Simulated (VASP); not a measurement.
Wanted: the native input for a VASP 6.6.1 run.

```
Task                   : single point
Functional             : PBEsol
Potentials or basis    : VASP PAW PBE potentials, release 64 (Mo_sv, Se)
Cutoff                 : 500 eV
k mesh                 : 6 × 6 × 4
Occupations            : gaussian, width 0.1 eV
Spin                   : collinear spin
Starting moments       : [2.0, 2.0, 0.0, 0.0] μB
Dipole correction      : no
Further INCAR settings : ALGO = Normal; EDIFF = 1e-06; NBANDS = 32
```

The structure of MoSe lies in POSCAR:

```
MoSe
1.0
    3.6310508083      0.0000000000      0.0000000000
   -1.8155254042      3.1445822425      0.0000000000
    0.0000000000      0.0000000000      5.6281287529
Mo Se
2 2
Direct
    0.0000000000      0.0000000000      0.0000000000
    0.0000000000      0.0000000000      0.5000000000
    0.3333333333      0.6666666667      0.2500000000
    0.6666666667      0.3333333333      0.7500000000
```

One way to write it, as run:

INCAR

```
PREC = Accurate ; ENCUT = 500
EDIFF = 1E-6 ; ISMEAR = 0
SIGMA = 0.1 ; LREAL = F
LASPH = T ; NELM = 200
ALGO = Normal ; ISIF = 2
LWAVE = F ; LCHARG = F
ISPIN = 2 ; MAGMOM = 2 2 0 0
LORBIT = 11 ; LMAXMIX = 4
GGA = PS ; NBANDS = 32
GGA_COMPAT = F
```

KPOINTS

```
regular mesh
0
Gamma
  6 6 4
```

Potentials or basis: VASP PAW PBE potentials, release 64 (Mo_sv, Se).

The run is started by

```console
$ cat potpaw_PBE.64/Mo_sv/POTCAR potpaw_PBE.64/Se/POTCAR > POTCAR
$ mpirun -np 1 vasp_std > vasp.out
```

It gave:

* Pressure: 13.3 GPa
* Net moment: 0.53 μB per cell
* Site moments: Mo +0.23; Se +0.01 μB
* Valence electrons inside the program's atomic spheres: Mo 12.62; Se 4.02

Caveat: the stress differs along the axes, from 10 to 19 GPa; a moment this small can come from the mesh or the smearing; the PAW data sets were made with another functional, which shifts forces and pressure a little.

It took 77 s on 1 thread of Intel(R) Xeon(R) Processor (Emerald Rapids) (shared host), peak memory 0.23 GiB.
